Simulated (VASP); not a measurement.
Set up this calculation in VASP 6.6.1, as the native input.

| Item | Value |
| --- | --- |
| Task | single point |
| Functional | PBE |
| Potentials or basis | VASP PAW PBE potentials, release 64 (Si, Sb, Se) |
| Cutoff | 500 eV |
| k mesh | 4 × 4 × 4 |
| Occupations | gaussian, width 0.2 eV |
| Spin | no spin polarisation |
| Dipole correction | no |
| Further INCAR settings | ALGO = Normal; EDIFF = 1e-06; NBANDS = 24 |

The structure of SiSbSe lies in POSCAR:

```
SiSbSe
1.0
    0.0000000000      5.4822071923      4.8002557172
    2.4875718147      0.0000000000      4.8002557172
    2.4875718147      5.4822071923      0.0000000000
Si Sb Se
2 2 2
Direct
    0.2500000000      0.2500000000      0.2500000000
    0.7500000000      0.7500000000      0.7500000000
    0.6515995051      0.6515995051      0.3484004949
    0.3484004949      0.3484004949      0.6515995051
    0.8454838579      0.1545161421      0.8454838579
    0.1545161421      0.8454838579      0.1545161421
```

The cell was generated, and may not be a known phase.

One way to write it, as run:

INCAR

```
SYSTEM = SiSbSe
PREC = Accurate
ENCUT = 500
EDIFF = 1E-6
ISMEAR = 0
SIGMA = 0.2
LREAL = .FALSE.
LASPH = .TRUE.
NELM = 120
ALGO = Normal
ISIF = 2
LWAVE = .FALSE.
LCHARG = .FALSE.
GGA = PE
NBANDS = 24
GGA_COMPAT = .FALSE.
```

KPOINTS

```
regular mesh
0
G
  4 4 4
  0 0 0
```

Potentials or basis: VASP PAW PBE potentials, release 64 (Si, Sb, Se).

Launch:

```console
$ cat potpaw_PBE.64/Si/POTCAR potpaw_PBE.64/Sb/POTCAR potpaw_PBE.64/Se/POTCAR > POTCAR
$ mpirun -np 1 vasp_std > vasp.out
```

Results of the run:

| Quantity | Value |
| --- | --- |
| Pressure | 0.0 GPa |
| Largest force | 0.014 eV/Å |
| Band gap on the k mesh | zero (bands 15 and 16 overlap by 1.36 eV) |

Caveat: the k points lie up to 0.38 Å⁻¹ apart, too coarse for converged energies and pressures of a metal; spin-orbit coupling is left out, which moves the levels of the heavy elements.

Run time: 2.4 min on 1 thread of Intel Xeon 8481C, on a shared host, peak memory 0.32 GiB.
